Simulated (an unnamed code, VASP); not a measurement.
# One calculation of Nb3B5, two programs

```xyz
8
Lattice="3.1188 0.0000 0.0000 -1.5594 2.7009 0.0000 0.0000 0.0000 9.6317" Properties=species:S:1:pos:R:3 pbc="T T T"
Nb    0.0000    0.0000    1.5156
Nb    0.0000    0.0000    8.1161
Nb    0.0000    0.0000    4.8159
B     0.0000    1.8006    0.0000
B     0.0000    1.8006    3.1692
B     1.5594    0.9003    3.1233
B     0.0000    1.8006    6.4626
B     1.5594    0.9003    6.5085
```

Alike in both runs: task relaxation of cell and atoms; functional PBE; k mesh 12 × 12 × 4; occupations gaussian, width 0.1 eV; no spin polarisation.

```csv
,VASP,unnamed code
version,VASP 6.6.1,unnamed code
potentials or method,"VASP PAW PBE potentials, release 64 (Nb_sv, B)","scalar-relativistic, plane waves, PAW"
plane-wave cutoff (eV),600,420
valence electrons in the cell,54,54
```

The unnamed code gave:

```
gap on the k mesh at the Fermi level, each at its own relaxed structure (eV)  : none
relaxed volume (Å³/atom)                                                      : 10.17
relaxed length of the cell vector where the two differ most in proportion (Å) : 9.643
```

**Question.** What did VASP give for the same quantities?

**Answer.** gap on the k mesh at the Fermi level, each at its own relaxed structure (eV): none; relaxed volume (Å³/atom): 10.16; relaxed length of the cell vector where the two differ most in proportion (Å): 9.637.

A gap of «none» marks a metal or a gap that the smearing closes.

Cost of the runs:

- unnamed code: 71 s of wall time on 1 thread of an Intel Xeon Platinum 8175M (Skylake/Cascade Lake), started by `dft run input.yaml --threads 1 --pin off --max-ram 2560MiB --backend cpu --events-out ev --progress --plain --runs-dir out`.

Each run was timed once on a host shared with other jobs, which can slow it. The unnamed code's time covers its whole relaxation, of 5 steps. The unnamed code was a development build.
